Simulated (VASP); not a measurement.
# CmCrSi (P-6m2) in VASP: further runs, part 2 of 2

VASP 6.6.1. Earlier steps stand in the parts before.

### 4 Relaxation of shape and atoms at fixed volume, PBEsol, collinear spin, ferrimagnetic start (19.13 Å³/atom)

This run uses another cell than the first one, of 19.13 Å³/atom.

INCAR

```
PREC     = Accurate       # precision mode
ENCUT    = 600            # plane-wave cutoff, eV
EDIFF    = 1E-6           # SCF threshold, eV
ISMEAR   = 0              # smearing method
SIGMA    = 0.05           # smearing width, eV
LREAL    = False          # projectors in reciprocal space
LASPH    = True           # aspherical terms in the spheres
NELM     = 150            # most SCF steps
ALGO     = Normal         # electronic algorithm
ISIF     = 4              # what is computed and relaxed
LWAVE    = False          # write WAVECAR
LCHARG   = False          # write CHGCAR
ISPIN    = 2              # spin polarisation
MAGMOM   = 7.33 -3.03 0   # initial moments
LORBIT   = 11             # projections on sites
LMAXMIX  = 6              # l up to which the mixer works
GGA      = PS             # functional
IBRION   = 2              # ionic algorithm
NSW      = 60             # ionic steps
EDIFFG   = -0.04          # ionic threshold
```

KPOINTS

```
Automatic mesh
0
Gamma
  6 6 4
```

POSCAR

```
CmCrSi
1.0
    4.1955577428      0.0000000000      0.0000000000
   -2.0977788714      3.6334595883      0.0000000000
    0.0000000000      0.0000000000      3.7645489334
Cm Cr Si
1 1 1
Direct
    0.0000000000      0.0000000000      0.0000000000
    0.6666666667      0.3333333333      0.5000000000
    0.3333333333      0.6666666667      0.5000000000
```

Potentials or basis: VASP PAW PBE potentials, release 64 (Cm, Cr_pv, Si).

The run is started by

```console
$ cat potpaw_PBE.64/Cm/POTCAR potpaw_PBE.64/Cr_pv/POTCAR potpaw_PBE.64/Si/POTCAR > POTCAR
$ mpirun -np 1 vasp_std > vasp.out
```

OUTCAR:

```text
PREC = Accurate
   ENCUT = 600
   EDIFF = 1E-6
   ISMEAR = 0
   LREAL = False
   LASPH = True
   NELM = 150
   ISIF = 4
   ISPIN = 2
   LORBIT = 11
   GGA = PS
   IBRION = 2
   NSW = 60
   EDIFFG = -0.04

 ion  position               nearest neighbor table
   1  0.000  0.000  0.000-   2 3.07   3 3.07   2 3.07   3 3.07   3 3.07   3 3.07   2 3.07   2 3.07
                             2 3.07   2 3.07   3 3.07   3 3.07
   2  0.667  0.333  0.500-   3 2.42   3 2.42   3 2.42   1 3.07   1 3.07   1 3.07   1 3.07   1 3.07
                             1 3.07
   3  0.333  0.667  0.500-   2 2.42   2 2.42   2 2.42   1 3.07   1 3.07   1 3.07   1 3.07   1 3.07
                             1 3.07

  LATTYP: Found a hexagonal cell.
 ALAT       =     4.1955577428
 C/A-ratio  =     0.8972701996

  Lattice vectors:

 A1 = (   4.1955577428,   0.0000000000,   0.0000000000)
 A2 = (  -2.0977788714,   3.6334595883,   0.0000000000)
 A3 = (   0.0000000000,   0.0000000000,   3.7645489334)

Analysis of symmetry for initial positions (statically):
=====================================================================
 Subroutine PRICEL returns:
 Original cell was already a primitive cell.

 Routine SETGRP: Setting up the symmetry group for a
 hexagonal supercell.

 Subroutine GETGRP returns: Found 12 space group operations
 (whereof 12 operations were pure point group operations)
 out of a pool of 24 trial point group operations.

The static configuration has the point symmetry D_3h.

Analysis of symmetry for dynamics (positions and initial velocities):
=====================================================================
 Subroutine PRICEL returns:
 Original cell was already a primitive cell.

 Routine SETGRP: Setting up the symmetry group for a
 hexagonal supercell.

[... 150 lines left out ...]
  energy-cutoff  :      600.00
  volume of cell :       57.39
 maximum number of plane-waves:      1941
 NGX is ok and might be reduce to    36
   NGX = 17   NGY = 17   NGZ = 15

--------------------------------------- Ionic step        1  -------------------------------------------

 number of electron      33.9999996 magnetization       1.6219707

 number of electron      33.9999996 magnetization      -8.0941297

 Free energy of the ion-electron system (eV)
  ---------------------------------------------------
  ext. energy  EPLUGINS =         0.00000000
  ---------------------------------------------------
  free energy    TOTEN  =       -34.06815199 eV

  energy without entropy =      -34.06177845  energy(sigma->0) =      -34.06496522

------------------------ aborting loop EDIFF was not reached (unconverged)  ----------------------------

  FORCE on cell =-STRESS in cart. coord.  units (eV):
  Direction    XX          YY          ZZ          XY          YZ          ZX
  --------------------------------------------------------------------------------------
  -------------------------------------------------------------------------------------
  Total        4.5747271      4.5747271      3.5410072      0.0000000      0.0000000      0.0000000
  in kB      127.7181997    127.7181997     98.8585898      0.0000000      0.0000000      0.0000000
  external PRESSURE =     118.0983298 kB  Pullay stress =       0.0000000 kB
[... 135 lines left out ...]
--------------------------------------- Ionic step        5  -------------------------------------------

 number of electron      33.9999997 magnetization      -9.6381505

 Free energy of the ion-electron system (eV)
  ---------------------------------------------------
  ext. energy  EPLUGINS =         0.00000000
  ---------------------------------------------------
  free energy    TOTEN  =       -34.11987971 eV

  energy without entropy =      -34.11833066  energy(sigma->0) =      -34.11910518

 E-fermi :   9.3325     XC(G=0): -11.6319

 val. band max:        9.2728031703   @ k =   0.3333  -0.0000   0.0000
 cond. band min:       9.3450242219   @ k =   0.3333   0.3333   0.2500
 fundamental gap:      0.0722210515
 Fermi energy:         9.3325058703

 spin component 1

 k-point     1 :       0.0000    0.0000    0.0000
  band No.  band energies     occupation
      1     -38.6037      1.00000
      2     -31.9775      1.00000
      3     -31.8186      1.00000
      4     -31.8186      1.00000
      5      -9.4001      1.00000
      6      -9.4001      1.00000
[... 535 lines left out ...]
     22      11.1355      0.00000
     23      11.1654      0.00000
 Fermi energy:         9.3325058703

 spin component 2

 k-point     1 :       0.0000    0.0000    0.0000
  band No.  band energies     occupation
      1     -42.2121      1.00000
      2     -34.3620      1.00000
      3     -34.3620      1.00000
      4     -34.3147      1.00000
      5     -12.0187      1.00000
      6     -12.0187      1.00000
[... 565 lines left out ...]
  FREE ENERGIE OF THE ION-ELECTRON SYSTEM (eV)
  ---------------------------------------------------
  free  energy   TOTEN  =       -34.1198797140 eV

  energy  without entropy=      -34.1183306558  energy(sigma->0) =      -34.11910518

 reached required accuracy - stopping structural energy minimisation

 total charge

# of ion       s       p       d       f       tot
--------------------------------------------------
    1        2.193   6.231   0.880   6.960  16.264
    2        0.360   6.253   4.162   0.000  10.775
    3        0.773   0.910   0.000   0.000   1.683
--------------------------------------------------
tot          3.326  13.394   5.042   6.960  28.722

 magnetization (x)

# of ion       s       p       d       f       tot
--------------------------------------------------
    1       -0.021   0.064  -0.158  -6.588  -6.702
    2       -0.021  -0.062  -2.475   0.000  -2.558
    3        0.019   0.089   0.000   0.000   0.108
--------------------------------------------------
tot         -0.022   0.091  -2.632  -6.588  -9.152
```

CONTCAR:

```text
CmCrSi
   1.00000000000000
     4.2694853429761679    0.0000000000000000    0.0000000000000000
    -2.1347426714880839    3.6974827680889408   -0.0000000000000000
     0.0000000000000000    0.0000000000000000    3.6353087177227152
  Cm              Cr              Si
     1     1     1
Direct
     0.0000000000000000    0.0000000000000000    1.0000000000000000
     0.6666666667000030    0.3333333332999970    0.5000000000000000
     0.3333333332999970    0.6666666667000030    0.5000000000000000

  0.00000000E+00  0.00000000E+00  0.00000000E+00
  0.00000000E+00  0.00000000E+00  0.00000000E+00
  0.00000000E+00  0.00000000E+00  0.00000000E+00
```

Run time: 13 min. Hardware: 1 thread of Intel Xeon Platinum 8488C (Sapphire Rapids), shared host; peak memory 0.3 GiB.

Results:

| Item | Value |
| --- | --- |
| Free energy | -34.1199 eV |
| Energy gained by relaxing | 17.2 meV/atom |
| Ionic steps | 5 |
| Pressure after relaxing | -0.6 GPa |
| Net moment | -9.64 μB per cell |
| Site moments | Cm -6.70; Cr -2.56; Si +0.11 μB |
| Valence electrons inside the program's atomic spheres | Cm 16.26; Cr 10.78; Si 1.68 |

Step by step:
```tsv
step	energy change (eV)	largest force (eV/Å)	pressure (GPa)	volume (Å³)
1	0.0000	0.0000	11.81	57.39
2	-0.0347	0.0000	-1.58	57.39
3	-0.0491	0.0000	-0.10	57.39
4	-0.0454	0.0000	-1.31	57.39
5	-0.0517	0.0000	-0.59	57.39
```

Final structure:
```
Cm Cr Si
1.0
     4.26949    0.00000    0.00000
    -2.13474    3.69748    0.00000
     0.00000    0.00000    3.63531
Cm Cr Si
1 1 1
Cartesian
  0.0000 0.0000 3.6353
  2.1347 1.2325 1.8177
  0.0000 2.4650 1.8177
```

Caveat: the k points lie up to 0.43 Å⁻¹ apart in the final cell; the magnetic or orbital state may not be the lowest; the highest band is partly filled, so the run has too few bands; the PAW data sets were made with another functional, which shifts forces and pressure a little; spin-orbit coupling is left out, which moves the levels of the heavy elements. The state reached can hang on the start; a lower one may exist.

### 5 Single point, PBEsol, collinear spin, ferrimagnetic start (19.05 Å³/atom)

This run uses another cell than the first one, of 19.05 Å³/atom.

INCAR

```
SYSTEM = CmCrSi
  PREC = Accurate
  ENCUT = 520
  EDIFF = 1E-6
  ISMEAR = 0
  SIGMA = 0.05
  LREAL = .FALSE.
  LASPH = .TRUE.
  NELM = 150
  ALGO = Normal
  ISIF = 2
  LWAVE = .FALSE.
  LCHARG = .FALSE.
  ISPIN = 2
  MAGMOM = 7.24 -2.96 0
  LORBIT = 11
  LMAXMIX = 6
  GGA = PS
  NBANDS = 28
```

KPOINTS

```
Automatic mesh
0
G
  8 8 8
  0 0 0
```

POSCAR

```
CmCrSi
1.0
    4.2361610523      0.0000000000      0.0000000000
   -2.1180805262      3.6686230858      0.0000000000
    0.0000000000      0.0000000000      3.6772276077
Cm Cr Si
1 1 1
Direct
    0.0000000000      0.0000000000      0.0000000000
    0.6666666667      0.3333333333      0.5000000000
    0.3333333333      0.6666666667      0.5000000000
```

The run is started by

```console
$ cat potpaw_PBE.64/Cm/POTCAR potpaw_PBE.64/Cr_pv/POTCAR potpaw_PBE.64/Si/POTCAR > POTCAR
$ mpirun -np 1 vasp_std > vasp.out
```

Run time: 5.5 min. Hardware: 1 thread of Intel Xeon Platinum 8488C (Sapphire Rapids), shared host; peak memory 0.32 GiB.

The run converged. Its results:

```yaml
Free_energy: -34.0538 eV
Pressure: -6.3 GPa
Net_moment: -7.34 μB per cell
Site_moments: Cm -6.60; Cr -0.45; Si +0.05 μB
Valence_electrons_inside_the_program's_atomic_spheres: Cm 16.26; Cr 10.82; Si 1.67
```

Stress tensor (GPa, compression positive):
```
-8.80  0.00  0.00
 0.00 -8.80  0.00
 0.00  0.00 -1.37
```

Levels at points of the mesh, in eV from the Fermi level:
Spin up:
```csv
k point,band 9,band 10,band 11,band 12,band 13,band 14,band 15,band 16,band 17,band 18
"(0.00, 0.00, 0.00)",-2.38,-2.38,-1.77,-0.01,-0.01,0.43,0.73,0.93,0.93,1.84
"(0.50, 0.00, 0.00)",-4.38,-1.48,-1.29,-0.87,-0.42,-0.11,0.45,1.41,1.48,1.68
"(0.00, 0.00, 0.50)",-4.29,-2.56,-2.56,-0.74,-0.74,0.73,0.98,0.98,1.14,1.83
"(0.50, 0.00, 0.50)",-2.94,-2.50,-1.73,-0.16,-0.06,-0.01,0.40,1.04,1.06,1.51
```
Spin down:
| k point | band 18 | band 19 | band 20 | band 21 | band 22 | band 23 | band 24 | band 25 |
| --- | --- | --- | --- | --- | --- | --- | --- | --- |
| (0.00, 0.00, 0.00) | -1.82 | 0.09 | 0.09 | 0.87 | 0.87 | 0.99 | 2.09 | 4.25 |
| (0.50, 0.00, 0.00) | -0.98 | -0.88 | -0.51 | -0.32 | 1.11 | 1.68 | 1.68 | 3.89 |
| (0.00, 0.00, 0.50) | -1.90 | -1.25 | -1.25 | 0.94 | 2.36 | 2.36 | 3.42 | 3.42 |
| (0.50, 0.00, 0.50) | -1.71 | -0.42 | -0.25 | -0.21 | 0.15 | 0.68 | 0.90 | 4.46 |

Caveat: the magnetic or orbital state may not be the lowest; the stress differs along the axes, from -9 to -1 GPa; the PAW data sets were made with another functional, which shifts forces and pressure a little; spin-orbit coupling is left out, which moves the levels of the heavy elements. The state reached can hang on the start; a lower one may exist.

### 6 Overview

```csv
task,cell,k mesh,cutoff (eV),gap on the mesh (eV),pressure (GPa),moment (μB)
relaxation of shape and atoms at fixed volume,"relaxed from a = 4.075, b = 4.075, c = 4.389 Å, angles 90.0, 90.0, 120.0°, 3 atoms",6 × 6 × 4,600,none,-7.1,3.90
single point,"a = 4.223, b = 4.223, c = 3.715 Å, angles 90.0, 90.0, 120.0°, 3 atoms",6 × 6 × 4,520,none,-0.9,3.93
relaxation of shape and atoms at fixed volume,"relaxed from a = 4.196, b = 4.196, c = 3.765 Å, angles 90.0, 90.0, 120.0°, 3 atoms",6 × 6 × 4,600,-,-0.6,9.64
single point,"a = 4.236, b = 4.236, c = 3.677 Å, angles 90.0, 90.0, 120.0°, 3 atoms",8 × 8 × 8,520,none,-6.3,7.34
```

Alike in all rows: level PBEsol; potentials or basis VASP PAW PBE potentials, release 64 (Cm, Cr_pv, Si); spin collinear, ferrimagnetic start; smearing gaussian 0.05 eV.

Caveats: some runs use coarse meshes; the magnetic or orbital state may not be the lowest; the PAW data sets were made with another functional, which shifts forces and pressure a little; spin-orbit coupling is left out, which moves the levels of the heavy elements; the highest band is partly filled, so the run has too few bands (at least some runs); the stress differs along the axes, from -9 to -1 GPa (at least some runs).

Absolute energies hang on the potentials; compare differences alone.

The gap in the log of VASP goes by the Fermi energy; the results here count the filled bands.